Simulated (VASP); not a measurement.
# AlCr2C (P6_3/mmc) in VASP: further runs

The runs below take AlCr2C through single point, with PBE.

Program: VASP 6.6.1. These are calculated values, not measurements. Logs are shortened: lines on timing, memory, paths and dates and some standing lists are left out, and cuts for length are marked.

### 1 The cell of the first run

It takes space group P6_3/mmc (No. 194, hexagonal). Conventional cell: a = 2.841 Å, b = 2.841 Å, c = 12.699 Å, α = 90.00°, β = 90.00°, γ = 120.00°. Al (site symmetry -6m2) has 6 Cr at 2.67 Å and 6 Al at 2.84 Å and 6 C at 3.57 Å within 3.6 Å. Cr (site symmetry 3m) has 3 C at 1.96 Å and 3 Al at 2.67 Å and 3 Cr at 2.70 Å within 2.7 Å. C (site symmetry -3m) has 6 Cr at 1.96 Å within 2.6 Å.

### 2 Single point, PBE

INCAR

```
PREC = Accurate ; ENCUT = 520
EDIFF = 1E-7 ; ISMEAR = 0
SIGMA = 0.1 ; LREAL = F
LASPH = T ; NELM = 100
ALGO = Normal ; ISIF = 2
LWAVE = F ; LCHARG = F
GGA = PE ; NBANDS = 41
```

KPOINTS

```
Automatic mesh
0
Gamma
  15 15 4
```

POSCAR

```
AlCr2C
1.0
    2.8413251183      0.0000000000      0.0000000000
   -1.4206625592      2.4606597329      0.0000000000
    0.0000000000      0.0000000000     12.6987803694
Al Cr C
2 4 2
Direct
    0.6666666667      0.3333333333      0.2500000000
    0.3333333333      0.6666666667      0.7500000000
    0.3333333333      0.6666666667      0.4157763001
    0.6666666667      0.3333333333      0.9157763001
    0.6666666667      0.3333333333      0.5842236999
    0.3333333333      0.6666666667      0.0842236999
    0.0000000000      0.0000000000      0.5000000000
    0.0000000000      0.0000000000      0.0000000000
```

Potentials or basis: VASP PAW PBE potentials, release 64 (Al, Cr_pv, C).

Command:

```console
$ cat potpaw_PBE.64/Al/POTCAR potpaw_PBE.64/Cr_pv/POTCAR potpaw_PBE.64/C/POTCAR > POTCAR
$ mpirun -np 1 vasp_std > vasp.out
```

OUTCAR:

```text
PREC = Accurate
   ENCUT = 520
   EDIFF = 1E-7
   ISMEAR = 0
   LREAL = F
   LASPH = T
   NELM = 100
   ISIF = 2
   GGA = PE

 ion  position               nearest neighbor table
   1  0.667  0.333  0.250-   3 2.67   6 2.67   3 2.67   6 2.67   3 2.67   6 2.67
   2  0.333  0.667  0.750-   4 2.67   5 2.67   4 2.67   5 2.67   4 2.67   5 2.67
   3  0.333  0.667  0.416-   7 1.96   7 1.96   7 1.96   1 2.67   1 2.67   1 2.67   5 2.70   5 2.70
                             5 2.70
   4  0.667  0.333  0.916-   8 1.96   8 1.96   8 1.96   2 2.67   2 2.67   2 2.67   6 2.70   6 2.70
                             6 2.70
   5  0.667  0.333  0.584-   7 1.96   7 1.96   7 1.96   2 2.67   2 2.67   2 2.67   3 2.70   3 2.70
                             3 2.70
   6  0.333  0.667  0.084-   8 1.96   8 1.96   8 1.96   1 2.67   1 2.67   1 2.67   4 2.70   4 2.70
                             4 2.70
   7  0.000  0.000  0.500-   3 1.96   5 1.96   5 1.96   3 1.96   5 1.96   3 1.96
   8  0.000  0.000  0.000-   4 1.96   6 1.96   4 1.96   6 1.96   4 1.96   6 1.96

  LATTYP: Found a hexagonal cell.
 ALAT       =     2.8413251183
 C/A-ratio  =     4.4693161960

  Lattice vectors:

 A1 = (   2.8413251183,   0.0000000000,   0.0000000000)
 A2 = (  -1.4206625592,   2.4606597329,   0.0000000000)
 A3 = (   0.0000000000,   0.0000000000,  12.6987803694)

Analysis of symmetry for initial positions (statically):
=====================================================================
 Subroutine PRICEL returns:
 Original cell was already a primitive cell.

 Routine SETGRP: Setting up the symmetry group for a
 hexagonal supercell.

 Subroutine GETGRP returns: Found 24 space group operations
 (whereof 12 operations were pure point group operations)
 out of a pool of 24 trial point group operations.

The static configuration has the point symmetry D_3d.
 The point group associated with its full space group is D_6h.

Analysis of symmetry for dynamics (positions and initial velocities):
=====================================================================
 Subroutine PRICEL returns:
 Original cell was already a primitive cell.

 Routine SETGRP: Setting up the symmetry group for a
 hexagonal supercell.

 Subroutine GETGRP returns: Found 24 space group operations
 (whereof 12 operations were pure point group operations)
 out of a pool of 24 trial point group operations.

The dynamic configuration has the point symmetry D_3d.
 The point group associated with its full space group is D_6h.

 Subroutine INISYM returns: Found 24 space group operations
 (whereof 12 operations are pure point group operations),
 and found     1 'primitive' translations

----------------------------------------------------------------------------------------

                                     Primitive cell

  volume of cell :      88.7840

  direct lattice vectors                    reciprocal lattice vectors
     2.841325118  0.000000000  0.000000000     0.351948460  0.203197538  0.000000000
    -1.420662559  2.460659733  0.000000000     0.000000000  0.406395076  0.000000000
     0.000000000  0.000000000 12.698780369     0.000000000  0.000000000  0.078747720

  length of vectors
     2.841325118  2.841325118 12.698780369     0.406395076  0.406395076  0.078747720

  position of ions in fractional coordinates (direct lattice)
     0.666666667  0.333333333  0.250000000
     0.333333333  0.666666667  0.750000000
     0.333333333  0.666666667  0.415776300
     0.666666667  0.333333333  0.915776300
     0.666666667  0.333333333  0.584223700
     0.333333333  0.666666667  0.084223700
     0.000000000  0.000000000  0.500000000
     0.000000000  0.000000000  0.000000000

  ion indices of the primitive-cell ions
   primitive index   ion index
                 1           1
                 2           2
                 3           3
                 4           4
                 5           5
                 6           6
                 7           7
                 8           8

----------------------------------------------------------------------------------------

 KPOINTS: Automatic mesh

Automatic generation of k-mesh.
 Grid dimensions read from file:
 generate k-points for:   15   15    4

 Generating k-lattice:

  Cartesian coordinates                     Fractional coordinates (reciprocal lattice)
     0.023463231  0.013546503  0.000000000     0.066666667  0.000000000  0.000000000
     0.000000000  0.027093005  0.000000000     0.000000000  0.066666667  0.000000000
     0.000000000  0.000000000  0.019686930     0.000000000  0.000000000  0.250000000

  Length of vectors
     0.027093005  0.027093005  0.019686930

  Shift w.r.t. Gamma in fractional coordinates (k-lattice)
     0.000000000  0.000000000  0.000000000

 Subroutine IBZKPT returns following result:
 ===========================================

 Found     81 irreducible k-points:

 Following reciprocal coordinates:
            Coordinates               Weight
  0.000000  0.000000  0.000000      1.000000
  0.066667 -0.000000  0.000000      6.000000
  0.133333  0.000000  0.000000      6.000000
  0.200000 -0.000000  0.000000      6.000000
  0.266667  0.000000  0.000000      6.000000
  0.333333 -0.000000  0.000000      6.000000
[... 16 lines left out ...]
  0.333333  0.200000  0.000000     12.000000
  0.400000  0.200000  0.000000      6.000000
 [... further k-points ...]
   k-points           NKPTS =     81   k-points in BZ     NKDIM =     81   number of bands    NBANDS=     41
   number of dos      NEDOS =    301   number of ions     NIONS =      8
   total plane-waves  NPLWV =  55296
   dimension x,y,z NGX =    24 NGY =   24 NGZ =   96
   dimension x,y,z NGXF=    48 NGYF=   48 NGZF=  192
   ions per type =               2   4   2
   NGX,Y,Z   is equivalent  to a cutoff of  14.04, 14.04, 12.57 a.u.
   NGXF,Y,Z  is equivalent  to a cutoff of  28.08, 28.08, 25.14 a.u.
 SYSTEM =  unknown system
   PREC   = accura    normal or accurate (medium, high low for compatibility)
   ISTART =      0    job   : 0-new  1-cont  2-samecut
   ICHARG =      2    charge: 1-file 2-atom 10-const
   ISPIN  =      1    spin polarized calculation?
   LNONCOLLINEAR =      F non collinear calculations
   LSORBIT =      F    spin-orbit coupling
   LASPH  =      T    aspherical Exc in radial PAW
   ENCUT  =  520.0 eV  38.22 Ry    6.18 a.u.   5.28  5.28 23.61*2*pi/ulx,y,z
   NELM   =    100;   NELMIN=  2; NELMDL= -5     # of ELM steps
   EDIFF  = 0.1E-06   stopping-criterion for ELM
   LREAL  =      F    real-space projection
   EDIFFG = 0.1E-05   stopping-criterion for IOM
   NSW    =      0    number of steps for IOM
   IBRION =     -1    ionic relax: 0-MD 1-quasi-New 2-CG
   NFREE  =      0    steps in history (QN), initial steepest desc. (CG)
   ISIF   =      2    stress and relaxation
   ISYM   =      2    0-nonsym 1-usesym 2-fastsym
   POTIM  = 0.5000    time-step for ionic-motion
   TEBEG  =    0.0;   TEEND  =   0.0 temperature during run
   PSTRESS=    0.0 pullay stress
   NELECT =      62.0000    total number of electrons
   NUPDOWN=      -1.0000    fix difference up-down
   EMIN   =  10.00;   EMAX   =-10.00  energy-range for DOS
   EFERMI =   0.00;   METHOD = LEGACY
   ISMEAR =     0;   SIGMA  =   0.10  broadening in eV -4-tet -1-fermi 0-gaus
   EFERMI_NEDOS =   21; number of points for ismear=-14 and -15
   IALGO  =     38    algorithm
   IMIX   =      4    mixing-type and parameters
     AMIX     =   0.40;   BMIX     =  1.00
     AMIX_MAG =   1.60;   BMIX_MAG =  1.00
  volume/ion in A,a.u.               =      11.10        74.89
  Fermi-wavevector in a.u.,A,eV,Ry     =   1.452426  2.744686 28.702036  2.109540
  Thomas-Fermi vector in A             =   2.569809
   LORBIT       =      0    0 simple, 1 ext, 2 COOP (PROOUT), +10 PAW based schemes
   GGA     = PE    functional components
   LHFCALC =     F    Hartree Fock is set to
   AEXX    =    0.0000 exact exchange contribution
   IVDW    =     0    specifies the selected vdW correction
   LEPSILON=     F    determine dielectric tensor
   LRPA    =     F    only Hartree local field effects (RPA)
 non-spin polarized calculation
 Gauss-broadening in eV      SIGMA  =   0.10
  energy-cutoff  :      520.00
  volume of cell :       88.78
 maximum number of plane-waves:      2411
 NGX is ok and might be reduce to    24
   NGX = 11   NGY = 11   NGZ = 47

 number of electron      61.9999996 magnetization

 Free energy of the ion-electron system (eV)
  ---------------------------------------------------
  ext. energy  EPLUGINS =         0.00000000
  ---------------------------------------------------
  free energy    TOTEN  =       -65.50274041 eV

  energy without entropy =      -65.46999503  energy(sigma->0) =      -65.48636772

 E-fermi :   9.9417     XC(G=0): -12.4559

 val. band max:        9.9374359973   @ k =   0.2000   0.0667   0.0000
 cond. band min:       9.9494585847   @ k =   0.2000   0.0667   0.2500
 fundamental gap:      0.0120225874
 Fermi energy:         9.9417094350

 k-point     1 :       0.0000    0.0000    0.0000
  band No.  band energies     occupation
      1     -33.4654      2.00000
      2     -33.4641      2.00000
      3     -33.2566      2.00000
      4     -33.2566      2.00000
      5     -33.2566      2.00000
      6     -33.2566      2.00000
[... 33 lines left out ...]
     40      13.3194      0.00000
     41      14.9108      0.00000

 k-point     2 :       0.0667   -0.0000    0.0000
  band No.  band energies     occupation
      1     -33.4628      2.00000
      2     -33.4615      2.00000
      3     -33.2710      2.00000
      4     -33.2709      2.00000
      5     -33.2609      2.00000
      6     -33.2609      2.00000
[... 33 lines left out ...]
     40      13.4392      0.00000
     41      15.0050      0.00000

 k-point     3 :       0.1333    0.0000    0.0000
  band No.  band energies     occupation
      1     -33.4565      2.00000
      2     -33.4553      2.00000
      3     -33.3090      2.00000
      4     -33.3088      2.00000
      5     -33.2725      2.00000
      6     -33.2725      2.00000
[... 33 lines left out ...]
     40      13.7135      0.00000
     41      14.8290      0.00000

 k-point     4 :       0.2000   -0.0000    0.0000
  band No.  band energies     occupation
      1     -33.4522      2.00000
      2     -33.4514      2.00000
      3     -33.3610      2.00000
      4     -33.3608      2.00000
      5     -33.2887      2.00000
      6     -33.2886      2.00000
[... 825 lines left out ...]
     40      12.9649      0.00000
     41      13.0194      0.00000

 k-point    23 :       0.3333    0.2000    0.0000
  band No.  band energies     occupation
      1     -33.5202      2.00000
      2     -33.5200      2.00000
      3     -33.4790      2.00000
      4     -33.4788      2.00000
      5     -33.3994      2.00000
      6     -33.3993      2.00000
[... 33 lines left out ...]
     40      12.5319      0.00000
     41      12.9408      0.00000

 k-point    24 :       0.4000    0.2000    0.0000
  band No.  band energies     occupation
      1     -33.5262      2.00000
      2     -33.5260      2.00000
      3     -33.4815      2.00000
      4     -33.4813      2.00000
      5     -33.4060      2.00000
      6     -33.4058      2.00000
[... 33 lines left out ...]
     40      12.4665      0.00000
     41      13.0485      0.00000

 [... further k-points ...]

------------------------ aborting loop because EDIFF is reached ----------------------------------------

  FORCE on cell =-STRESS in cart. coord.  units (eV):
  Direction    XX          YY          ZZ          XY          YZ          ZX
  --------------------------------------------------------------------------------------
  -------------------------------------------------------------------------------------
  Total        0.0839052      0.0839052     -0.0046807     -0.0000000     -0.0000000      0.0000000
  in kB        1.5141356      1.5141356     -0.0844676     -0.0000000     -0.0000000      0.0000000
  external PRESSURE =       0.9812679 kB  Pullay stress =       0.0000000 kB

 VOLUME and BASIS-vectors are now :
 -----------------------------------------------------------------------------
  energy-cutoff  :      520.00
  volume of cell :       88.78
      direct lattice vectors                 reciprocal lattice vectors
     2.841325118  0.000000000  0.000000000     0.351948460  0.203197538  0.000000000
    -1.420662559  2.460659733  0.000000000     0.000000000  0.406395076  0.000000000
     0.000000000  0.000000000 12.698780369     0.000000000  0.000000000  0.078747720

 POSITION                                       TOTAL-FORCE (eV/Angst)
 -----------------------------------------------------------------------------------
      1.42066      0.82022      3.17470        -0.000000      0.000000      0.000000
     -0.00000      1.64044      9.52409        -0.000000     -0.000000      0.000000
     -0.00000      1.64044      5.27985         0.000000      0.000000     -0.042642
      1.42066      0.82022     11.62924         0.000000     -0.000000     -0.042642
      1.42066      0.82022      7.41893        -0.000000     -0.000000      0.042642
     -0.00000      1.64044      1.06954         0.000000      0.000000      0.042642
      0.00000      0.00000      6.34939        -0.000000      0.000000      0.000000
      0.00000      0.00000      0.00000        -0.000000      0.000000      0.000000
 -----------------------------------------------------------------------------------
    total drift:                               -0.000000      0.000000     -0.000000

  FREE ENERGIE OF THE ION-ELECTRON SYSTEM (eV)
  ---------------------------------------------------
  free  energy   TOTEN  =       -65.5027404126 eV

  energy  without entropy=      -65.4699950349  energy(sigma->0) =      -65.48636772
```

It took 5 min on 1 thread of Intel Xeon Platinum 8259CL at 2.50GHz (Skylake/Cascade Lake), shared host; peak memory 0.38 GiB.

Results:

* Free energy: -65.5027 eV
* Pressure: 0.1 GPa
* Largest force: 0.043 eV/Å
* Band gap on the k mesh: zero (bands 31 and 32 overlap by 0.82 eV)

Forces in eV/Å, atoms in the order of the input:
```
Al   0.000  0.000  0.000
Al   0.000  0.000  0.000
Cr   0.000  0.000 -0.043
Cr   0.000  0.000 -0.043
Cr   0.000  0.000  0.043
Cr   0.000  0.000  0.043
C    0.000  0.000  0.000
C    0.000  0.000  0.000
```

Stress tensor (GPa, compression positive):
```
 0.15  0.00  0.00
 0.00  0.15  0.00
 0.00  0.00 -0.01
```

Caveat: the run has no spin polarisation. Spin polarisation is off, so any magnetic state and its effect on volume and gap are missing.

### 3 Single point, PBE, collinear spin, ferromagnetic start

This run uses another cell than the first one, of 10.89 Å³/atom.

INCAR

```
SYSTEM = AlCr2C
ALGO = Normal
EDIFF = 1E-6
ENCUT = 520
GGA = PE
ISIF = 2
ISMEAR = 0
ISPIN = 2
LASPH = .TRUE.
LCHARG = .FALSE.
LMAXMIX = 4
LORBIT = 11
LREAL = .FALSE.
LWAVE = .FALSE.
MAGMOM = 0 0 3 3 3 3 0 0
NBANDS = 45
NELM = 150
PREC = Accurate
SIGMA = 0.1
```

KPOINTS

```
k-points
0
G
  9 9 2
  0 0 0
```

POSCAR

```
AlCr2C
1.0
    2.8251010646      0.0000000000      0.0000000000
   -1.4125505323      2.4466092902      0.0000000000
    0.0000000000      0.0000000000     12.6013736800
Al Cr C
2 4 2
Direct
    0.6666666700      0.3333333300      0.2500000000
    0.3333333300      0.6666666700      0.7500000000
    0.3333333300      0.6666666700      0.4149411600
    0.6666666700      0.3333333300      0.9149411600
    0.6666666700      0.3333333300      0.5850588400
    0.3333333300      0.6666666700      0.0850588400
    0.0000000000      0.0000000000      0.5000000000
    0.0000000000      0.0000000000      0.0000000000
```

Potentials or basis: VASP PAW PBE potentials, release 64 (Al, Cr_pv, C).

Command:

```console
$ cat potpaw_PBE.64/Al/POTCAR potpaw_PBE.64/Cr_pv/POTCAR potpaw_PBE.64/C/POTCAR > POTCAR
$ mpirun -np 1 vasp_std > vasp.out
```

It took 8 min on 1 thread of Intel Xeon Platinum 8259CL at 2.50GHz (Skylake/Cascade Lake), shared host; peak memory 0.35 GiB.

It converged, with:

```
Free energy                                           : -65.4922 eV
Pressure                                              : 3.7 GPa
Largest force                                         : 0.045 eV/Å
Band gap on the k mesh                                : zero (filled and empty bands overlap)
Net moment                                            : 0.01 μB per cell
Valence electrons inside the program's atomic spheres : Al 0.82; Cr 11.16; C 2.49
```

Forces in eV/Å, atoms in the order of the input:
```
Al   0.000  0.000  0.000
Al   0.000  0.000  0.000
Cr   0.000  0.000 -0.045
Cr   0.000  0.000 -0.045
Cr   0.000  0.000  0.045
Cr   0.000  0.000  0.045
C    0.000  0.000  0.000
C    0.000  0.000  0.000
```

Stress tensor (GPa, compression positive):
```
3.64 0.00 0.00
0.00 3.64 0.00
0.00 0.00 3.76
```

Levels at points of the mesh, in eV from the Fermi level:
Spin up:
```tsv
k point	band 28	band 29	band 30	band 31	band 32	band 33	band 34	band 35
(0.00, 0.00, 0.00)	-1.04	-1.03	-1.03	-0.21	-0.21	-0.17	-0.17	0.62
(0.00, 0.00, 0.50)	-1.03	-1.03	-1.03	-0.19	-0.19	-0.19	-0.19	0.64
```
Spin down:
```
           k point  band 27  band 28  band 29  band 30  band 31  band 32  band 33  band 34  band 35  band 36
(0.00, 0.00, 0.00)    -1.04    -1.04    -1.02    -1.02    -0.20    -0.20    -0.17    -0.17     0.62     0.62
(0.00, 0.00, 0.50)    -1.03    -1.03    -1.03    -1.03    -0.19    -0.19    -0.19    -0.19     0.64     0.64
```

Caveat: the cell stands under pressure; the moments typed at the start vanished in this run.

The gap in the log of VASP goes by the Fermi energy; the results here count the filled bands.